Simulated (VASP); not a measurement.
# MgO (Fm-3m) in VASP: single point with PBE

Aim: the single point of MgO with PBE.

Everything below comes from runs of VASP 6.6.1. Logs are shortened: lines on timing, memory, paths and dates and some standing lists are left out, and cuts for length are marked.

## Step 1: The cell of the first run

Symmetry: Fm-3m, No. 225, cubic system. Conventional cell: a = 4.282 Å, b = 4.282 Å, c = 4.282 Å, α = 90.00°, β = 90.00°, γ = 90.00°. Mg (site symmetry m-3m) has 6 O at 2.14 Å within 2.8 Å. O (site symmetry m-3m) has 6 Mg at 2.14 Å within 2.8 Å.

## Step 2: Single point, PBE

Input file INCAR:

```
SYSTEM = MgO
PREC     = Accurate       ! precision mode
ENCUT    = 840            ! plane-wave cutoff, eV
EDIFF    = 1E-6           ! SCF threshold, eV
ISMEAR   = -1             ! smearing method
SIGMA    = 5E-4           ! smearing width, eV
LREAL    = .FALSE.        ! projectors in reciprocal space
LASPH    = .TRUE.         ! aspherical terms in the spheres
NELM     = 120            ! most SCF steps
ALGO     = Normal         ! electronic algorithm
ISIF     = 2              ! what is computed and relaxed
LWAVE    = .FALSE.        ! write WAVECAR
LCHARG   = .FALSE.        ! write CHGCAR
GGA      = PE             ! functional
NBANDS   = 15             ! bands
GGA_COMPAT= .FALSE.
```

Input file KPOINTS:

```
regular mesh
0
G
  9 9 9
  0 0 0
```

Input file POSCAR:

```
MgO
1.0
    0.0000000000      2.1410000000      2.1410000000
    2.1410000000      0.0000000000      2.1410000000
    2.1410000000      2.1410000000      0.0000000000
Mg O
1 1
Direct
    0.0000000000      0.0000000000      0.0000000000
    0.5000000000      0.5000000000      0.5000000000
```

Potentials or basis: VASP PAW PBE potentials, release 64 (Mg_sv, O).

Launch:

```
cat potpaw_PBE.64/Mg_sv/POTCAR potpaw_PBE.64/O/POTCAR > POTCAR
mpirun -np 1 vasp_std > vasp.out
```

OUTCAR:

```text
SYSTEM = MgO
   PREC = Accurate
   ENCUT = 840
   EDIFF = 1E-6
   ISMEAR = -1
   LREAL = .FALSE.
   LASPH = .TRUE.
   NELM = 120
   ISIF = 2
   GGA = PE

 ion  position               nearest neighbor table
   1  0.000  0.000  0.000-
   2  0.500  0.500  0.500-

  LATTYP: Found a face centered cubic cell.
 ALAT       =     4.2820000000

  Lattice vectors:

 A1 = (   0.0000000000,   2.1410000000,   2.1410000000)
 A2 = (   2.1410000000,   0.0000000000,   2.1410000000)
 A3 = (   2.1410000000,   2.1410000000,   0.0000000000)

Analysis of symmetry for initial positions (statically):
=====================================================================
 Subroutine PRICEL returns:
 Original cell was already a primitive cell.

 Routine SETGRP: Setting up the symmetry group for a
 face centered cubic supercell.

 Subroutine GETGRP returns: Found 48 space group operations
 (whereof 48 operations were pure point group operations)
 out of a pool of 48 trial point group operations.

The static configuration has the point symmetry O_h .

Analysis of symmetry for dynamics (positions and initial velocities):
=====================================================================
 Subroutine PRICEL returns:
 Original cell was already a primitive cell.

 Routine SETGRP: Setting up the symmetry group for a
 face centered cubic supercell.

 Subroutine GETGRP returns: Found 48 space group operations
 (whereof 48 operations were pure point group operations)
 out of a pool of 48 trial point group operations.

The dynamic configuration has the point symmetry O_h .

 Subroutine INISYM returns: Found 48 space group operations
 (whereof 48 operations are pure point group operations),
 and found     1 'primitive' translations

----------------------------------------------------------------------------------------

                                     Primitive cell

  volume of cell :      19.6282

  direct lattice vectors                    reciprocal lattice vectors
     0.000000000  2.141000000  2.141000000    -0.233535731  0.233535731  0.233535731
     2.141000000  0.000000000  2.141000000     0.233535731 -0.233535731  0.233535731
     2.141000000  2.141000000  0.000000000     0.233535731  0.233535731 -0.233535731

  length of vectors
     3.027831237  3.027831237  3.027831237     0.404495751  0.404495751  0.404495751

  position of ions in fractional coordinates (direct lattice)
     0.000000000  0.000000000  0.000000000
     0.500000000  0.500000000  0.500000000

  ion indices of the primitive-cell ions
   primitive index   ion index
                 1           1
                 2           2

----------------------------------------------------------------------------------------

 KPOINTS: regular mesh

Automatic generation of k-mesh.
 Grid dimensions read from file:
 generate k-points for:    9    9    9

 Generating k-lattice:

  Cartesian coordinates                     Fractional coordinates (reciprocal lattice)
    -0.025948415  0.025948415  0.025948415     0.111111111  0.000000000  0.000000000
     0.025948415 -0.025948415  0.025948415     0.000000000  0.111111111  0.000000000
     0.025948415  0.025948415 -0.025948415     0.000000000  0.000000000  0.111111111

  Length of vectors
     0.044943972  0.044943972  0.044943972

  Shift w.r.t. Gamma in fractional coordinates (k-lattice)
     0.000000000  0.000000000  0.000000000

 Subroutine IBZKPT returns following result:
 ===========================================

 Found     35 irreducible k-points:

 Following reciprocal coordinates:
            Coordinates               Weight
  0.000000  0.000000  0.000000      1.000000
  0.111111  0.000000  0.000000      8.000000
  0.222222  0.000000  0.000000      8.000000
  0.333333  0.000000  0.000000      8.000000
  0.444444  0.000000  0.000000      8.000000
  0.111111  0.111111  0.000000      6.000000
[... 16 lines left out ...]
 -0.333333  0.333333  0.000000     12.000000
  0.444444  0.444444  0.000000      6.000000
 [... further k-points ...]
   k-points           NKPTS =     35   k-points in BZ     NKDIM =     35   number of bands    NBANDS=     15
   number of dos      NEDOS =    301   number of ions     NIONS =      2
   total plane-waves  NPLWV =  27000
   dimension x,y,z NGX =    30 NGY =   30 NGZ =   30
   dimension x,y,z NGXF=    60 NGYF=   60 NGZF=   60
   ions per type =               1   1
   NGX,Y,Z   is equivalent  to a cutoff of  16.47, 16.47, 16.47 a.u.
   NGXF,Y,Z  is equivalent  to a cutoff of  32.94, 32.94, 32.94 a.u.
 SYSTEM =  MgO
   PREC   = accura    normal or accurate (medium, high low for compatibility)
   ISTART =      0    job   : 0-new  1-cont  2-samecut
   ICHARG =      2    charge: 1-file 2-atom 10-const
   ISPIN  =      1    spin polarized calculation?
   LNONCOLLINEAR =      F non collinear calculations
   LSORBIT =      F    spin-orbit coupling
   LASPH  =      T    aspherical Exc in radial PAW
   ENCUT  =  840.0 eV  61.74 Ry    7.86 a.u.   7.16  7.16  7.16*2*pi/ulx,y,z
   NELM   =    120;   NELMIN=  2; NELMDL= -5     # of ELM steps
   EDIFF  = 0.1E-05   stopping-criterion for ELM
   LREAL  =      F    real-space projection
   EDIFFG = 0.1E-04   stopping-criterion for IOM
   NSW    =      0    number of steps for IOM
   IBRION =     -1    ionic relax: 0-MD 1-quasi-New 2-CG
   NFREE  =      0    steps in history (QN), initial steepest desc. (CG)
   ISIF   =      2    stress and relaxation
   ISYM   =      2    0-nonsym 1-usesym 2-fastsym
   POTIM  = 0.5000    time-step for ionic-motion
   TEBEG  =    0.0;   TEEND  =   0.0 temperature during run
   PSTRESS=    0.0 pullay stress
   NELECT =      16.0000    total number of electrons
   NUPDOWN=      -1.0000    fix difference up-down
   EMIN   =  10.00;   EMAX   =-10.00  energy-range for DOS
   EFERMI =   0.00;   METHOD = LEGACY
   ISMEAR =    -1;   SIGMA  =   0.00  broadening in eV -4-tet -1-fermi 0-gaus
   EFERMI_NEDOS =   21; number of points for ismear=-14 and -15
   IALGO  =     38    algorithm
   IMIX   =      4    mixing-type and parameters
     AMIX     =   0.40;   BMIX     =  1.00
     AMIX_MAG =   1.60;   BMIX_MAG =  1.00
  volume/ion in A,a.u.               =       9.81        66.23
  Fermi-wavevector in a.u.,A,eV,Ry     =   1.529284  2.889928 31.820077  2.338710
  Thomas-Fermi vector in A             =   2.636926
   LORBIT       =      0    0 simple, 1 ext, 2 COOP (PROOUT), +10 PAW based schemes
   GGA     = PE    functional components
   LHFCALC =     F    Hartree Fock is set to
   AEXX    =    0.0000 exact exchange contribution
   IVDW    =     0    specifies the selected vdW correction
   LEPSILON=     F    determine dielectric tensor
   LRPA    =     F    only Hartree local field effects (RPA)
 non-spin polarized calculation
  energy-cutoff  :      840.00
  volume of cell :       19.63
 maximum number of plane-waves:      1098
 NGX is ok and might be reduce to    30

 number of electron      15.9999994 magnetization

 Free energy of the ion-electron system (eV)
  ---------------------------------------------------
  ext. energy  EPLUGINS =         0.00000000
  ---------------------------------------------------
  free energy    TOTEN  =       -11.88263050 eV

  energy without entropy =      -11.88263050  energy(sigma->0) =      -11.88263050

 E-fermi :   2.8307     XC(G=0): -11.1450

 val. band max:        2.5698511597   @ k =   0.0000   0.0000   0.0000
 cond. band min:       6.8449715688   @ k =   0.0000   0.0000   0.0000
 fundamental gap:      4.2751204091
 Fermi energy:         2.8307160466

 k-point     1 :       0.0000    0.0000    0.0000
  band No.  band energies     occupation
      1     -69.8732      2.00000
      2     -36.6036      2.00000
      3     -36.6036      2.00000
      4     -36.6036      2.00000
      5     -14.4350      2.00000
      6       2.5699      2.00000
      7       2.5699      2.00000
      8       2.5699      2.00000
      9       6.8450      0.00000
     10      18.0941      0.00000
     11      18.0941      0.00000
     12      18.0941      0.00000
     13      21.8785      0.00000
     14      23.6041      0.00000
     15      23.6041      0.00000

 k-point     2 :       0.1111    0.0000    0.0000
  band No.  band energies     occupation
      1     -69.8725      2.00000
      2     -36.6119      2.00000
      3     -36.6045      2.00000
      4     -36.6045      2.00000
      5     -14.3132      2.00000
      6       1.8016      2.00000
      7       2.4940      2.00000
      8       2.4940      2.00000
      9       7.6021      0.00000
     10      16.6662      0.00000
     11      18.3624      0.00000
     12      18.3624      0.00000
     13      22.7007      0.00000
     14      22.7007      0.00000
     15      23.6571      0.00000

 k-point     3 :       0.2222    0.0000    0.0000
  band No.  band energies     occupation
      1     -69.8706      2.00000
      2     -36.6330      2.00000
      3     -36.6067      2.00000
      4     -36.6067      2.00000
      5     -13.9876      2.00000
      6       0.3649      2.00000
      7       2.3088      2.00000
      8       2.3088      2.00000
      9       8.9331      0.00000
     10      15.0860      0.00000
     11      18.7961      0.00000
     12      18.7961      0.00000
     13      22.1031      0.00000
     14      22.1031      0.00000
     15      23.9842      0.00000

 k-point     4 :       0.3333    0.0000    0.0000
  band No.  band energies     occupation
      1     -69.8683      2.00000
      2     -36.6567      2.00000
      3     -36.6092      2.00000
      4     -36.6092      2.00000
      5     -13.5812      2.00000
      6      -0.9443      2.00000
      7       2.1092      2.00000
      8       2.1092      2.00000
      9       9.8600      0.00000
     10      14.4836      0.00000
     11      18.6952      0.00000
     12      18.6952      0.00000
     13      22.9368      0.00000
     14      22.9369      0.00000
     15      23.2826      0.00000
[... 307 lines left out ...]
 k-point    22 :      -0.4444    0.3333    0.0000
  band No.  band energies     occupation
      1     -69.8648      2.00000
      2     -36.6569      2.00000
      3     -36.6372      2.00000
      4     -36.6224      2.00000
      5     -13.0463      2.00000
      6      -0.9066      2.00000
      7       0.3518      2.00000
      8       1.4820      2.00000
      9      12.2798      0.00000
     10      13.5227      0.00000
     11      14.8334      0.00000
     12      20.0746      0.00000
     13      20.2827      0.00000
     14      27.4969      0.00000
     15      28.7002      0.00000

 k-point    23 :      -0.3333    0.3333    0.0000
  band No.  band energies     occupation
      1     -69.8650      2.00000
      2     -36.6498      2.00000
      3     -36.6464      2.00000
      4     -36.6182      2.00000
      5     -13.0544      2.00000
      6      -0.4908      2.00000
      7      -0.3181      2.00000
      8       1.6359      2.00000
      9      12.5642      0.00000
     10      14.3822      0.00000
     11      14.5063      0.00000
     12      19.7197      0.00000
     13      20.7896      0.00000
     14      25.2477      0.00000
     15      29.2569      0.00000

 k-point    24 :       0.4444    0.4444    0.0000
  band No.  band energies     occupation
      1     -69.8646      2.00000
      2     -36.6623      2.00000
      3     -36.6268      2.00000
      4     -36.6268      2.00000
      5     -13.0833      2.00000
      6      -1.2253      2.00000
      7       1.3293      2.00000
      8       1.3293      2.00000
      9      11.7293      0.00000
     10      12.0207      0.00000
     11      15.1742      0.00000
     12      20.7439      0.00000
     13      20.7439      0.00000
     14      27.1792      0.00000
     15      28.4387      0.00000

 [... further k-points ...]

------------------------ aborting loop because EDIFF is reached ----------------------------------------

  FORCE on cell =-STRESS in cart. coord.  units (eV):
  Direction    XX          YY          ZZ          XY          YZ          ZX
  --------------------------------------------------------------------------------------
  -------------------------------------------------------------------------------------
  Total       -0.3455354     -0.3455354     -0.3455354      0.0000000      0.0000000     -0.0000000
  in kB      -28.2048109    -28.2048109    -28.2048109      0.0000000      0.0000000     -0.0000000
  external PRESSURE =     -28.2048109 kB  Pullay stress =       0.0000000 kB

 VOLUME and BASIS-vectors are now :
 -----------------------------------------------------------------------------
  energy-cutoff  :      840.00
  volume of cell :       19.63
      direct lattice vectors                 reciprocal lattice vectors
     0.000000000  2.141000000  2.141000000    -0.233535731  0.233535731  0.233535731
     2.141000000  0.000000000  2.141000000     0.233535731 -0.233535731  0.233535731
     2.141000000  2.141000000  0.000000000     0.233535731  0.233535731 -0.233535731

 POSITION                                       TOTAL-FORCE (eV/Angst)
 -----------------------------------------------------------------------------------
      0.00000      0.00000      0.00000        -0.000000     -0.000000     -0.000000
      2.14100      2.14100      2.14100         0.000000      0.000000      0.000000
 -----------------------------------------------------------------------------------
    total drift:                                0.000000      0.000000      0.000000

  FREE ENERGIE OF THE ION-ELECTRON SYSTEM (eV)
  ---------------------------------------------------
  free  energy   TOTEN  =       -11.8826304989 eV

  energy  without entropy=      -11.8826304989  energy(sigma->0) =      -11.88263050
```

It took 18 s on 1 thread of AMD EPYC 7R13 (Zen 3), shared host; peak memory 0.14 GiB.

Results:

| Quantity | Value |
| --- | --- |
| Free energy | -11.8826 eV |
| Pressure | -2.8 GPa |
| Band gap on the k mesh | 4.28 eV |

Levels at points of the mesh, in eV from the valence-band top:
```
           k point  band 6  band 7  band 8  band 9  band 10  band 11
(0.00, 0.00, 0.00)    0.00    0.00    0.00    4.28    15.52    15.52
```

As with any semilocal functional, this PBE gap is likely too small.
